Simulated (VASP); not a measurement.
The system is La3AlN4.

```
Al La N
1.0
     5.76686    0.00000    0.07933
     0.00000    3.75027    0.00000
     0.08551    0.00000    6.87524
Al La N
1 3 4
Direct
  0.00325 0.00000 0.64613
  0.01069 0.50000 0.15948
  0.52921 0.50000 0.83197
  0.50884 0.00000 0.37070
  0.68063 0.00000 0.67757
  0.59302 0.50000 0.17688
  0.10275 0.50000 0.77118
  0.07161 0.00000 0.36611
```

Base run:

- Program: VASP 6.6.1
- Functional: r2SCAN
- Potentials or basis: VASP PAW PBE potentials, release 64 (Al, La, N)
- Cutoff: 520 eV
- k mesh: 4 × 6 × 4
- Occupations: fermi-dirac, width 0.02 eV
- Spin: no spin polarisation

Its results: band gap on the k mesh 1.06 eV (least direct gap 1.51 eV); pressure -0.3 GPa; largest force 0.024 eV/Å.

Q: The run is repeated on the same cell with these changes: functional from r2SCAN to PBE; k mesh from 4 × 6 × 4 to 4 × 8 × 4. What comes out?

A: Band gap on the k mesh 0.75 eV (least direct gap 1.27 eV); pressure 0.9 GPa; largest force 0.218 eV/Å.

Several settings changed at once.

Caveats: spin-orbit coupling is left out, which moves the levels of the heavy elements; the PAW data sets were made with another functional, which shifts forces and pressure a little (at least some runs); semilocal functionals underestimate gaps, and a narrow one can read as zero (at least some runs).

A k mesh can miss the band edges.

Wall time of the runs with 8 atoms in the input: PBE single point, 12 min; r2SCAN single point, 32 min. They ran on one MPI rank of Intel Xeon 8259CL. Launch command: `mpirun -np 1 vasp_std > vasp.out`. The times give a sense of scale, and aren't a controlled comparison. The hosts were shared with other jobs, which can slow a run.
